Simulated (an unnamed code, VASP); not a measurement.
# CdS in VASP and in the unnamed code

The input INCAR:

```
SYSTEM = CdS
PREC = Accurate ; ENCUT = 630
EDIFF = 1E-6 ; ISMEAR = 0
SIGMA = 0.05 ; LREAL = .False.
LASPH = .True. ; NELM = 120
ALGO = Normal ; ISIF = 2
LWAVE = .False. ; LCHARG = .True.
LELF = .True. ; LVHAR = .True.
NBANDS = 20 ; GGA_COMPAT = .False.
```

The input KPOINTS:

```
Automatic mesh
0
Gamma
  9 9 6
  0 0 0
```

The input POSCAR:

```
CdS
1.0
    4.2611695877      0.0000000000      0.0000000000
   -2.1305847939      3.6902811128      0.0000000000
    0.0000000000      0.0000000000      5.8041729400
Cd S
1 1
Direct
    0.0000000000      0.0000000000      0.4426919200
    0.7073060277      0.3536530139      0.4337970091
```

Input for the unnamed code:

```yaml
crystal:
  lattice:
    - [4.2611695877, 0.0, 0.0]
    - [-2.1305847939, 3.6902811128, 0.0]
    - [0.0, 0.0, 5.80417294]
  atoms:
    - { symbol: Cd, position: [0.0, 0.0, 0.44269192] }
    - { symbol: S, position: [0.7073060277, 0.3536530139, 0.4337970091] }
basis:
  ecutwfc: 420
kpoints:
  mp_grid: { grid: [9, 9, 6] }
hamiltonian:
  xc: lda
scf:
  occupations: { method: gaussian, width: 0.05 }
output:
  forces: true
  stress: true
  eigenvalues: true
```

Change from the starting cell: all S atoms moved -0.150 Å, as atom 2 towards its neighbour atom 1 (Cd) at 2.461 Å.

Alike in both runs: task single point; functional LDA; k mesh 9 × 9 × 6; occupations gaussian, width 0.05 eV; no spin polarisation.

|  | VASP | unnamed code |
| --- | --- | --- |
| version | VASP 6.6.1 | unnamed code |
| potentials or method | VASP PAW LDA potentials, release 64 (Cd_sv_GW, S) | scalar-relativistic, plane waves, PAW |
| plane-wave cutoff (eV) | 630 | 420 |
| valence electrons in the cell | 26 | 26 |

|  | VASP | unnamed code | unnamed code less VASP |
| --- | --- | --- | --- |
| gap on the k mesh at the Fermi level (eV) | 1.10 | 1.08 | -0.019 |
| least direct gap on the mesh (eV) | 1.11 | 1.09 | -0.019 |
| pressure (GPa) | -2.1 | -2.1 | +0.02 |
| traceless stress, the component that is largest in VASP (GPa) | 1.93 | 1.99 | +0.058 |
| rms of the force components (eV/Å) | 0.442 | 0.440 | -0.0020 |

LDA's correlation is that of Perdew and Zunger in VASP and of Perdew and Wang (1992) in the unnamed code. Atom by atom the forces differ by 0.002 eV/Å (rms over components).
